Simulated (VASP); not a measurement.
Input of a VASP 6.6.1 run:

The input POSCAR:

```
Ti
1.0
    2.9310645470      0.0000000000      0.0000000000
   -1.4655322735      2.5383763578      0.0000000000
    0.0000000000      0.0000000000      9.3710126135
Ti
4
Direct
    0.0000000000      0.0000000000      0.0000000000
    1.0000000000      0.0000000000      0.5000000000
    0.3333333333      0.6666666667      0.2500000000
    0.6666666667      0.3333333333      0.7500000000
```

Contents of INCAR.step1:

```
ALGO = Normal
EDIFF = 1E-4
ENCUT = 520
GGA = PE
ISMEAR = -1
LASPH = T
LCHARG = F
LREAL = F
LWAVE = T
NBANDS = 32
NELM = 80
PREC = Accurate
SIGMA = 0.1
```

The input INCAR.step2:

```
ALGO = Normal
EDIFF = 1E-6
ENCUT = 520
ISIF = 2
ISMEAR = -1
ISTART = 1
LASPH = T
LCHARG = T
LELF = T
LMIXTAU = T
LREAL = F
LVHAR = T
LWAVE = F
METAGGA = R2SCAN
NBANDS = 32
NELM = 80
PREC = Accurate
SIGMA = 0.1
```

Contents of KPOINTS:

```
k-points
0
Gamma
  12 12 4
```

Potentials or basis: VASP PAW PBE potentials, release 64 (Ti_sv).

Run with:

```sh
$ cat potpaw_PBE.64/Ti_sv/POTCAR > POTCAR
$ cp INCAR.step1 INCAR
$ mpirun -np 1 vasp_std > vasp.out
$ cp INCAR.step2 INCAR
$ mpirun -np 1 vasp_std > vasp.out
```

Q: Estimate the band gap on the k mesh.

A: Zero (bands 24 and 25 overlap by 1.26 eV).

Q: Predict the pressure.

A: 0.4 GPa.

Caveat: the PAW data sets were made with another functional, which shifts forces and pressure a little.

The r2SCAN single point behind this (4 atoms in its input) took 5 min of wall time on one MPI rank of Intel Xeon 6975P-C (Granite Rapids). The host was shared with other jobs, which can slow a run.
